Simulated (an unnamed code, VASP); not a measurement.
# SnTe: VASP beside the unnamed code

INCAR

```
  ALGO = Normal
  EDIFF = 1E-6
  ENCUT = 500
  GGA = PS
  GGA_COMPAT = F
  ISIF = 2
  ISMEAR = 0
  LASPH = T
  LCHARG = F
  LREAL = F
  LWAVE = F
  NBANDS = 17
  NELM = 120
  PREC = Accurate
  SIGMA = 0.03
```

KPOINTS

```
k-points
0
Gamma
  10 10 10
```

File POSCAR:

```
SnTe
1.0
    0.0000000000      3.2354125000      2.9986750000
    3.2354125000      0.0000000000      2.9986750000
    3.2354125000      3.2354125000      0.0000000000
Sn Te
1 1
Direct
    0.0000000000      0.0000000000      0.0000000000
    0.5000000000      0.5000000000      0.5000000000
```

Input for the unnamed code:

```yaml
crystal:
  lattice:
    - [0.0, 3.2354125, 2.998675]
    - [3.2354125, 0.0, 2.998675]
    - [3.2354125, 3.2354125, 0.0]
  atoms:
    - { symbol: Sn, position: [0.0, 0.0, 0.0] }
    - { symbol: Te, position: [0.5, 0.5, 0.5] }
basis:
  ecutwfc: 420
kpoints:
  mp_grid: { grid: [10, 10, 10] }
hamiltonian:
  xc: pbesol
scf:
  occupations: { method: gaussian, width: 0.03 }
output:
  forces: true
  stress: true
  eigenvalues: true
  write_density: true
  write_potential: true
  elf: true
  volumetric_format: npy
```

Change from the starting cell: strain +0.025 along x and y, -0.050 along z, atoms carried along.

Alike in both runs: task single point; functional PBEsol; k mesh 10 × 10 × 10; occupations gaussian, width 0.03 eV; no spin polarisation.

|  | VASP | unnamed code |
| --- | --- | --- |
| version | VASP 6.6.1 | unnamed code |
| potentials or method | VASP PAW PBE potentials, release 64 (Sn_d, Te) | scalar-relativistic, plane waves, PAW |
| plane-wave cutoff (eV) | 500 | 420 |
| valence electrons in the cell | 20 | 30 |

```tsv
	VASP	unnamed code	unnamed code less VASP
gap on the k mesh at the Fermi level (eV)	0.25	0.26	+0.007
least direct gap on the mesh (eV)	0.34	0.35	+0.006
pressure (GPa)	0.4	0.4	+0.02
traceless stress, the component that is largest in VASP (GPa)	7.47	7.45	-0.026
```

VASP's potentials were made for PBE, not for PBEsol. VASP's potentials hold 20 valence electrons a cell and the unnamed code's 30, so a difference there can come from the potentials and not from the codes.

Neither program's run includes spin-orbit coupling.

Time and hardware:

- unnamed code: 7.7 s of wall time on 1 thread of an Arm Neoverse V2, started by `dft run input.yaml --threads 1 --pin off --max-ram 2560MiB --backend cpu --events-out ev --progress --plain --runs-dir out`.

Each run was timed once on a host shared with other jobs, which can slow it. A run may also have computed things that aren't shown. The unnamed code was a development build.
